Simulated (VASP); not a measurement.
# Al16HRu8 (a cell with a defect): single point with PBE

The system is Al16HRu8 (a cell with a defect).

```
Al Ru H
1.0
     6.24169    0.00000    0.00000
     0.00000    6.24169    0.00000
     0.00000    0.00000    8.44361
Al Ru H
16 8 1
Direct
  0.99305 0.01870 0.66599
  0.01402 0.99768 0.35143
  0.52106 0.99976 0.65798
  0.51316 0.00924 0.33444
  0.00372 0.48173 0.65846
  0.02216 0.50331 0.33299
  0.24570 0.22638 0.15551
  0.25278 0.21569 0.84971
  0.53429 0.53675 0.66153
  0.48716 0.51031 0.34796
  0.74964 0.25027 0.16566
  0.76604 0.26562 0.85835
  0.26879 0.74707 0.17252
  0.22962 0.77944 0.82666
  0.75669 0.71740 0.17160
  0.75342 0.78346 0.85692
  0.00585 0.96780 0.01748
  0.51478 0.99822 0.01747
  0.01854 0.52013 0.99895
  0.25921 0.24974 0.49764
  0.47859 0.49221 0.99880
  0.74933 0.26097 0.49119
  0.25041 0.75864 0.50544
  0.72426 0.75741 0.48374
  0.30434 0.49608 0.85256
```

```json
{"Program": "VASP 6.6.1", "Task": "single point", "Functional": "PBE", "Potentials or basis": "VASP PAW PBE potentials, release 64 (Al, Ru_pv, H)", "Cutoff": "400 eV", "k mesh": "2 × 2 × 2", "Occupations": "fermi-dirac, width 0.05 eV", "Spin": "no spin polarisation"}
```

```json
{"Pressure": "9.1 GPa", "Largest force": "3.803 eV/Å", "Band gap on the k mesh": "zero (an odd number of electrons rules out a gap without spin polarisation)"}
```

Forces on the atoms (eV/Å):
```
Al  -0.468 -0.180 -1.385
Al  -0.804 -0.075 -0.817
Al  -0.522  0.740  0.062
Al  -0.593  0.002  0.151
Al   0.112  1.001  0.022
Al  -0.234 -0.361  0.920
Al   0.088  1.047  0.871
Al   0.254  0.145 -0.510
Al  -1.297 -1.543  0.661
Al  -0.022 -1.310 -0.510
Al   0.631  0.589  0.208
Al  -0.592 -0.510 -0.250
Al  -0.341  0.540 -0.762
Al   0.997 -0.621  0.303
Al  -0.552  0.957 -0.255
Al  -0.074 -1.650 -0.642
Ru   0.046  3.353 -0.037
Ru  -1.028 -0.289 -0.813
Ru  -1.162 -2.364  0.449
Ru  -0.297  0.131  0.765
Ru   2.162  0.905  0.260
Ru   0.408 -0.321  0.335
Ru  -0.343 -0.460  0.408
Ru   3.708  0.074  0.844
H   -0.080  0.200 -0.277
```

Stress tensor (GPa, compression positive):
```
 9.36 -0.13  0.57
-0.13 10.56 -0.61
 0.57 -0.61  7.39
```

Levels at points of the mesh, in eV from the Fermi level:
```csv
k point,band 78,band 79,band 80,band 81,band 82,band 83,band 84,band 85
"(0.00, 0.00, 0.00)",-1.07,-0.54,-0.26,-0.02,0.11,0.21,0.22,0.33
"(0.50, 0.00, 0.00)",-1.29,-1.14,-1.04,-0.20,0.15,0.37,0.45,0.50
"(0.00, 0.50, 0.00)",-1.28,-1.19,-1.02,-0.18,0.27,0.39,0.42,0.49
"(0.50, 0.50, 0.00)",-0.23,-0.15,-0.04,-0.02,0.09,0.16,0.35,1.52
"(0.00, 0.00, 0.50)",-0.92,-0.70,-0.67,-0.01,0.12,0.25,0.33,0.37
"(0.50, 0.00, 0.50)",-0.54,-0.48,-0.38,0.10,0.20,0.28,0.39,0.61
"(0.00, 0.50, 0.50)",-0.57,-0.51,-0.41,0.13,0.23,0.31,0.35,0.61
"(0.50, 0.50, 0.50)",-1.40,-1.34,-1.11,0.32,0.67,0.70,0.90,0.96
```

Wall time 4.6 min on 1 thread of Intel Xeon 8259CL (shared host), peak memory 0.38 GiB.

Caveat: the k points lie up to 0.50 Å⁻¹ apart, too coarse for converged energies and pressures of a metal.
